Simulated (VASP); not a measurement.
# Ge (P6_3/mmc) in VASP: single point with LDA

Aim: the single point of Ge with LDA.

Everything below comes from runs of VASP 6.6.1. Logs are shortened: lines on timing, memory, paths and dates and some standing lists are left out, and cuts for length are marked.

### 1 The cell of the first run

The structure is hexagonal, space group P6_3/mmc (No. 194). The conventional cell has a = 4.046 Å, b = 4.046 Å, c = 13.261 Å, α = 90.00°, β = 90.00°, γ = 120.00°. Within 3.3 Å of Ge (site symmetry 3m) lie 4 Ge at 2.47 to 2.48 Å. Within 3.3 Å of Ge (site symmetry 3m) lie 4 Ge at 2.48 to 2.50 Å.

This isn't the form of Ge at room conditions, which is diamond.

### 2 Single point, LDA (23.49 Å³/atom)

The input, INCAR:

```
SYSTEM = Ge
  PREC = Accurate
  ENCUT = 520
  EDIFF = 1E-6
  ISMEAR = 0
  SIGMA = 0.1
  LREAL = .False.
  LASPH = .True.
  NELM = 80
  ALGO = Normal
  ISIF = 2
  LWAVE = .False.
  LCHARG = .False.
  NBANDS = 66
```

The input, KPOINTS:

```
regular mesh
0
Gamma
  12 12 4
  0 0 0
```

The input, POSCAR:

```
Ge
1.0
    4.0456074361      0.0000000000      0.0000000000
   -2.0228037181      3.5035988134      0.0000000000
    0.0000000000      0.0000000000     13.2605298999
Ge
8
Direct
    0.0000000000      0.0000000000      0.4067680228
    0.0000000000      0.0000000000      0.5932319772
    0.0000000000      0.0000000000      0.9067680228
    0.0000000000      0.0000000000      0.0932319772
    0.3333333333      0.6666666667      0.3443090376
    0.6666666667      0.3333333333      0.6556909624
    0.6666666667      0.3333333333      0.8443090376
    0.3333333333      0.6666666667      0.1556909624
```

Potentials or basis: VASP PAW LDA potentials, release 64 (Ge_d).

Command:

```console
cat potpaw_LDA.64/Ge_d/POTCAR > POTCAR
mpirun -np 1 vasp_std > vasp.out
```

OUTCAR:

```text
SYSTEM = Ge
   PREC = Accurate
   ENCUT = 520
   EDIFF = 1E-6
   ISMEAR = 0
   LREAL = .False.
   LASPH = .True.
   NELM = 80
   ISIF = 2

 ion  position               nearest neighbor table
   1  0.000  0.000  0.407-   2 2.47   5 2.48   5 2.48   5 2.48
   2  0.000  0.000  0.593-   1 2.47   6 2.48   6 2.48   6 2.48
   3  0.000  0.000  0.907-   4 2.47   7 2.48   7 2.48   7 2.48
   4  0.000  0.000  0.093-   3 2.47   8 2.48   8 2.48   8 2.48
   5  0.333  0.667  0.344-   1 2.48   1 2.48   1 2.48   8 2.50
   6  0.667  0.333  0.656-   2 2.48   2 2.48   2 2.48   7 2.50
   7  0.667  0.333  0.844-   3 2.48   3 2.48   3 2.48   6 2.50
   8  0.333  0.667  0.156-   4 2.48   4 2.48   4 2.48   5 2.50

  LATTYP: Found a hexagonal cell.
 ALAT       =     4.0456074361
 C/A-ratio  =     3.2777599185

  Lattice vectors:

 A1 = (   4.0456074361,   0.0000000000,   0.0000000000)
 A2 = (  -2.0228037181,   3.5035988134,   0.0000000000)
 A3 = (   0.0000000000,   0.0000000000,  13.2605298999)

Analysis of symmetry for initial positions (statically):
=====================================================================
 Subroutine PRICEL returns:
 Original cell was already a primitive cell.

 Routine SETGRP: Setting up the symmetry group for a
 hexagonal supercell.

 Subroutine GETGRP returns: Found 24 space group operations
 (whereof 12 operations were pure point group operations)
 out of a pool of 24 trial point group operations.

The static configuration has the point symmetry D_3d.
 The point group associated with its full space group is D_6h.

Analysis of symmetry for dynamics (positions and initial velocities):
=====================================================================
 Subroutine PRICEL returns:
 Original cell was already a primitive cell.

 Routine SETGRP: Setting up the symmetry group for a
 hexagonal supercell.

 Subroutine GETGRP returns: Found 24 space group operations
 (whereof 12 operations were pure point group operations)
 out of a pool of 24 trial point group operations.

The dynamic configuration has the point symmetry D_3d.
 The point group associated with its full space group is D_6h.

 Subroutine INISYM returns: Found 24 space group operations
 (whereof 12 operations are pure point group operations),
 and found     1 'primitive' translations

----------------------------------------------------------------------------------------

                                     Primitive cell

  volume of cell :     187.9572

  direct lattice vectors                    reciprocal lattice vectors
     4.045607436  0.000000000  0.000000000     0.247181669  0.142710403  0.000000000
    -2.022803718  3.503598813  0.000000000     0.000000000  0.285420807  0.000000000
     0.000000000  0.000000000 13.260529900     0.000000000  0.000000000  0.075411768

  length of vectors
     4.045607436  4.045607436 13.260529900     0.285420807  0.285420807  0.075411768

  position of ions in fractional coordinates (direct lattice)
     0.000000000  0.000000000  0.406768023
     0.000000000  0.000000000  0.593231977
     0.000000000  0.000000000  0.906768023
     0.000000000  0.000000000  0.093231977
     0.333333333  0.666666667  0.344309038
     0.666666667  0.333333333  0.655690962
     0.666666667  0.333333333  0.844309038
     0.333333333  0.666666667  0.155690962

  ion indices of the primitive-cell ions
   primitive index   ion index
                 1           1
                 2           2
                 3           3
                 4           4
                 5           5
                 6           6
                 7           7
                 8           8

----------------------------------------------------------------------------------------

 KPOINTS: regular mesh

Automatic generation of k-mesh.
 Grid dimensions read from file:
 generate k-points for:   12   12    4

 Generating k-lattice:

  Cartesian coordinates                     Fractional coordinates (reciprocal lattice)
     0.020598472  0.011892534  0.000000000     0.083333333  0.000000000  0.000000000
     0.000000000  0.023785067  0.000000000     0.000000000  0.083333333  0.000000000
     0.000000000  0.000000000  0.018852942     0.000000000  0.000000000  0.250000000

  Length of vectors
     0.023785067  0.023785067  0.018852942

  Shift w.r.t. Gamma in fractional coordinates (k-lattice)
     0.000000000  0.000000000  0.000000000

 Subroutine IBZKPT returns following result:
 ===========================================

 Found     57 irreducible k-points:

 Following reciprocal coordinates:
            Coordinates               Weight
  0.000000  0.000000  0.000000      1.000000
  0.083333  0.000000  0.000000      6.000000
  0.166667 -0.000000  0.000000      6.000000
  0.250000 -0.000000  0.000000      6.000000
  0.333333 -0.000000  0.000000      6.000000
  0.416667  0.000000  0.000000      6.000000
[... 16 lines left out ...]
  0.250000 -0.000000  0.250000     12.000000
  0.333333 -0.000000  0.250000     12.000000
 [... further k-points ...]
   k-points           NKPTS =     57   k-points in BZ     NKDIM =     57   number of bands    NBANDS=     66
   number of dos      NEDOS =    301   number of ions     NIONS =      8
   total plane-waves  NPLWV =  90000
   dimension x,y,z NGX =    30 NGY =   30 NGZ =  100
   dimension x,y,z NGXF=    60 NGYF=   60 NGZF=  200
   ions per type =               8
   NGX,Y,Z   is equivalent  to a cutoff of  12.33, 12.33, 12.54 a.u.
   NGXF,Y,Z  is equivalent  to a cutoff of  24.66, 24.66, 25.07 a.u.
 SYSTEM =  Ge
   PREC   = accura    normal or accurate (medium, high low for compatibility)
   ISTART =      0    job   : 0-new  1-cont  2-samecut
   ICHARG =      2    charge: 1-file 2-atom 10-const
   ISPIN  =      1    spin polarized calculation?
   LNONCOLLINEAR =      F non collinear calculations
   LSORBIT =      F    spin-orbit coupling
   LASPH  =      T    aspherical Exc in radial PAW
   ENCUT  =  520.0 eV  38.22 Ry    6.18 a.u.   7.52  7.52 24.66*2*pi/ulx,y,z
   NELM   =     80;   NELMIN=  2; NELMDL= -5     # of ELM steps
   EDIFF  = 0.1E-05   stopping-criterion for ELM
   LREAL  =      F    real-space projection
   EDIFFG = 0.1E-04   stopping-criterion for IOM
   NSW    =      0    number of steps for IOM
   IBRION =     -1    ionic relax: 0-MD 1-quasi-New 2-CG
   NFREE  =      0    steps in history (QN), initial steepest desc. (CG)
   ISIF   =      2    stress and relaxation
   ISYM   =      2    0-nonsym 1-usesym 2-fastsym
   POTIM  = 0.5000    time-step for ionic-motion
   TEBEG  =    0.0;   TEEND  =   0.0 temperature during run
   PSTRESS=    0.0 pullay stress
   NELECT =     112.0000    total number of electrons
   NUPDOWN=      -1.0000    fix difference up-down
   EMIN   =  10.00;   EMAX   =-10.00  energy-range for DOS
   EFERMI =   0.00;   METHOD = LEGACY
   ISMEAR =     0;   SIGMA  =   0.10  broadening in eV -4-tet -1-fermi 0-gaus
   EFERMI_NEDOS =   21; number of points for ismear=-14 and -15
   IALGO  =     38    algorithm
   IMIX   =      4    mixing-type and parameters
     AMIX     =   0.40;   BMIX     =  1.00
     AMIX_MAG =   1.60;   BMIX_MAG =  1.00
  volume/ion in A,a.u.               =      23.49       158.55
  Fermi-wavevector in a.u.,A,eV,Ry     =   1.377615  2.603315 25.821448  1.897823
  Thomas-Fermi vector in A             =   2.502752
   LORBIT       =      0    0 simple, 1 ext, 2 COOP (PROOUT), +10 PAW based schemes
   GGA     = CA    functional components
   LHFCALC =     F    Hartree Fock is set to
   AEXX    =    0.0000 exact exchange contribution
   IVDW    =     0    specifies the selected vdW correction
   LEPSILON=     F    determine dielectric tensor
   LRPA    =     F    only Hartree local field effects (RPA)
 non-spin polarized calculation
 Gauss-broadening in eV      SIGMA  =   0.10
  energy-cutoff  :      520.00
  volume of cell :      187.96
 maximum number of plane-waves:      5095
   NGX = 15   NGY = 15   NGZ = 49

 number of electron     111.9999983 magnetization

 Free energy of the ion-electron system (eV)
  ---------------------------------------------------
  ext. energy  EPLUGINS =         0.00000000
  ---------------------------------------------------
  free energy    TOTEN  =       -41.39395927 eV

  energy without entropy =      -41.39251074  energy(sigma->0) =      -41.39323500

 E-fermi :   4.3636     XC(G=0): -10.1132

 val. band max:        4.3515184277   @ k =   0.0000   0.0000   0.0000
 cond. band min:       4.3716842213   @ k =   0.0000   0.0000   0.5000
 fundamental gap:      0.0201657936
 Fermi energy:         4.3635925545

 k-point     1 :       0.0000    0.0000    0.0000
  band No.  band energies     occupation
      1     -20.5542      2.00000
      2     -20.5542      2.00000
      3     -20.5458      2.00000
      4     -20.5458      2.00000
      5     -20.5422      2.00000
      6     -20.5422      2.00000
[... 58 lines left out ...]
     65       7.5682      0.00000
     66       8.0787      0.00000

 k-point     2 :       0.0833    0.0000    0.0000
  band No.  band energies     occupation
      1     -20.5595      2.00000
      2     -20.5559      2.00000
      3     -20.5474      2.00000
      4     -20.5471      2.00000
      5     -20.5460      2.00000
      6     -20.5438      2.00000
[... 58 lines left out ...]
     65       7.8355      0.00000
     66       7.8615      0.00000

 k-point     3 :       0.1667   -0.0000    0.0000
  band No.  band energies     occupation
      1     -20.5680      2.00000
      2     -20.5593      2.00000
      3     -20.5521      2.00000
      4     -20.5507      2.00000
      5     -20.5502      2.00000
      6     -20.5472      2.00000
[... 1438 lines left out ...]
     65       8.9081      0.00000
     66       9.0230      0.00000

 k-point    24 :       0.3333   -0.0000    0.2500
  band No.  band energies     occupation
      1     -20.5748      2.00000
      2     -20.5637      2.00000
      3     -20.5627      2.00000
      4     -20.5586      2.00000
      5     -20.5518      2.00000
      6     -20.5502      2.00000
[... 58 lines left out ...]
     65       9.2278      0.00000
     66       9.3508      0.00000

 [... further k-points ...]

------------------------ aborting loop because EDIFF is reached ----------------------------------------

  FORCE on cell =-STRESS in cart. coord.  units (eV):
  Direction    XX          YY          ZZ          XY          YZ          ZX
  --------------------------------------------------------------------------------------
  -------------------------------------------------------------------------------------
  Total       -4.1654162     -4.1654162     -4.0824286      0.0000000      0.0000000      0.0000000
  in kB      -35.5066738    -35.5066738    -34.7992748      0.0000000      0.0000000      0.0000000
  external PRESSURE =     -35.2708742 kB  Pullay stress =       0.0000000 kB

 VOLUME and BASIS-vectors are now :
 -----------------------------------------------------------------------------
  energy-cutoff  :      520.00
  volume of cell :      187.96
      direct lattice vectors                 reciprocal lattice vectors
     4.045607436  0.000000000  0.000000000     0.247181669  0.142710403  0.000000000
    -2.022803718  3.503598813  0.000000000     0.000000000  0.285420807  0.000000000
     0.000000000  0.000000000 13.260529900     0.000000000  0.000000000  0.075411768

 POSITION                                       TOTAL-FORCE (eV/Angst)
 -----------------------------------------------------------------------------------
      0.00000      0.00000      5.39396        -0.000000     -0.000000      0.007835
      0.00000      0.00000      7.86657         0.000000      0.000000     -0.007835
      0.00000      0.00000     12.02422         0.000000     -0.000000      0.007835
      0.00000      0.00000      1.23631        -0.000000      0.000000     -0.007835
     -0.00000      2.33573      4.56572        -0.000000      0.000000     -0.008770
      2.02280      1.16787      8.69481        -0.000000     -0.000000      0.008770
      2.02280      1.16787     11.19599        -0.000000     -0.000000     -0.008770
     -0.00000      2.33573      2.06454         0.000000      0.000000      0.008770
 -----------------------------------------------------------------------------------
    total drift:                                0.000000     -0.000000     -0.000000

  FREE ENERGIE OF THE ION-ELECTRON SYSTEM (eV)
  ---------------------------------------------------
  free  energy   TOTEN  =       -41.3939592665 eV

  energy  without entropy=      -41.3925107426  energy(sigma->0) =      -41.39323500
```

Wall time 13 min (1 thread of Intel Xeon 8259CL, shared host); peak memory 0.54 GiB.

Results:

| Quantity | Value |
| --- | --- |
| Free energy | -41.3940 eV |
| Pressure | -3.5 GPa |
| Largest force | 0.009 eV/Å |
| Band gap on the k mesh | zero (bands 56 and 57 overlap by 0.01 eV) |

Forces in eV/Å, atoms in the order of the input:
```
Ge   0.000  0.000  0.008
Ge   0.000  0.000 -0.008
Ge   0.000  0.000  0.008
Ge   0.000  0.000 -0.008
Ge   0.000  0.000 -0.009
Ge   0.000  0.000  0.009
Ge   0.000  0.000 -0.009
Ge   0.000  0.000  0.009
```

Caveat: the cell stands under tension; semilocal functionals underestimate gaps, and a narrow one can read as zero.

The gap in the log of VASP goes by the Fermi energy; the results here count the filled bands.